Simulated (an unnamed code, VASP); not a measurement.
**One calculation of Sc3SiTe, two programs**

POSCAR

```
Sc3SiTe
1.0
    4.6664830000      0.0000000000      0.0000000000
    0.0000000000      4.6664830000      0.0000000000
    0.0000000000      0.0000000000      4.6664830000
Te Sc Si
1 3 1
Direct
    0.0000000000      0.0000000000      0.0000000000
    0.0000000000      0.5000000000      0.5000000000
    0.5000000000      0.0000000000      0.5000000000
    0.5000000000      0.5000000000      0.0000000000
    0.5000000000      0.5000000000      0.5000000000
```

INCAR.step1

```
  PREC = Accurate
  ENCUT = 550
  ISMEAR = -1
  SIGMA = 0.1
  LREAL = F
  LASPH = T
  NELM = 120
  NBANDS = 30
  GGA = PE
  ALGO = Normal
  EDIFF = 1E-5
  LWAVE = T
  LCHARG = F
  GGA_COMPAT = F
```

INCAR.step2

```
  PREC = Accurate
  ENCUT = 550
  EDIFF = 1E-6
  ISMEAR = -1
  SIGMA = 0.1
  LREAL = F
  LASPH = T
  NELM = 120
  ALGO = Normal
  ISIF = 2
  LWAVE = F
  LCHARG = T
  METAGGA = R2SCAN
  LMIXTAU = T
  LELF = T
  LVHAR = T
  NBANDS = 30
  ISTART = 1
  GGA_COMPAT = F
```

Contents of KPOINTS:

```
regular mesh
0
Gamma
  7 7 7
```

Input for the unnamed code:

```yaml
crystal:
  lattice:
    - [4.666483, 0.0, 0.0]
    - [0.0, 4.666483, 0.0]
    - [0.0, 0.0, 4.666483]
  atoms:
    - { symbol: Te, position: [0.0, 0.0, 0.0] }
    - { symbol: Sc, position: [0.0, 0.5, 0.5] }
    - { symbol: Sc, position: [0.5, 0.0, 0.5] }
    - { symbol: Sc, position: [0.5, 0.5, 0.0] }
    - { symbol: Si, position: [0.5, 0.5, 0.5] }
  symmetry: { tolerance: 0.0003 }
kpoints:
  mp_grid: { grid: [7, 7, 7], shift: [0, 0, 0] }
  band_path:
    path:
      - [0.0, 0.0, 0.0]
      - [0.0, 0.5, 0.0]
      - [0.5, 0.5, 0.0]
      - [0.0, 0.0, 0.0]
      - [0.5, 0.5, 0.5]
      - [0.0, 0.5, 0.0]
      - [0.5, 0.5, 0.5]
      - [0.5, 0.5, 0.0]
    npoints: 8
magnetization:
  spin_polarized: false
scf:
  occupations: { method: fermi_dirac }
  lower_state_search: "off"
  max_iter: 200
hamiltonian:
  pseudopotentials: { kind: paw }
  xc: r2scan
basis:
  ecutwfc: 500
  fft_grid_basis: typed
output:
  forces: true
  stress: true
  eigenvalues: true
  bader: true
  populations: true
  elf: true
  write_potential: true
  volumetric_format: npy
  dos:
    e_range: [-12, 8]
    de: 0.05
    projected: { site_lists: { Sc: [Sc], Si: [Si], Te: [Te] } }
checkpoint:
  read: saved_state
```

Alike in both runs: task single point; functional r2SCAN; k mesh 7 × 7 × 7; no spin polarisation.

```csv
,VASP,unnamed code
version,VASP 6.6.1,unnamed code
potentials or method,"VASP PAW PBE potentials, release 64 (Te, Sc_sv, Si)",PAW plane waves
plane-wave cutoff (eV),550,500
occupations,"fermi-dirac, width 0.1 eV",fermi-dirac
valence electrons in the cell,43,53
```

|  | VASP | unnamed code | unnamed code less VASP |
| --- | --- | --- | --- |
| pressure (GPa) | 17.7 | 17.3 | -0.41 |

VASP's potentials were made for PBE, not for r2SCAN. VASP's potentials hold 43 valence electrons a cell and the unnamed code's 53, so a difference there can come from the potentials and not from the codes.

Neither program's run includes spin-orbit coupling.
